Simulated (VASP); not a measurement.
Input of a VASP 6.6.1 run:

Contents of INCAR:

```
PREC     = Accurate       # precision mode
ENCUT    = 500            # plane-wave cutoff, eV
EDIFF    = 1E-6           # SCF threshold, eV
ISMEAR   = 0              # smearing method
SIGMA    = 0.05           # smearing width, eV
LREAL    = False          # projectors in reciprocal space
LASPH    = True           # aspherical terms in the spheres
NELM     = 120            # most SCF steps
ALGO     = Normal         # electronic algorithm
ISIF     = 2              # what is computed and relaxed
LWAVE    = False          # write WAVECAR
LCHARG   = False          # write CHGCAR
GGA      = PE             # functional
NBANDS   = 13             # bands
GGA_COMPAT= False
```

File KPOINTS:

```
Automatic mesh
0
Gamma
  10 10 10
```

The input POSCAR:

```
Ru
1.0
   -1.5537761803      1.5537761803      1.5537761803
    1.5537761803     -1.5537761803      1.5537761803
    1.5537761803      1.5537761803     -1.5537761803
Ru
1
Direct
    0.0000000000      0.0000000000      0.0000000000
```

Potentials or basis: VASP PAW PBE potentials, release 64 (Ru_pv).

Run with:

```console
$ cat potpaw_PBE.64/Ru_pv/POTCAR > POTCAR
$ mpirun -np 1 vasp_std > vasp.out
```

**Question.** What does it give for the pressure?

**Answer.** -13.1 GPa.

**Question.** Estimate the band gap on the k mesh.

**Answer.** Zero (bands 7 and 8 overlap by 2.91 eV).

Caveat: the cell stands under tension.

The PBE single point behind this took 12 s of wall time on one MPI rank of Intel Xeon (Emerald Rapids). The host was shared with other jobs, which can slow a run.
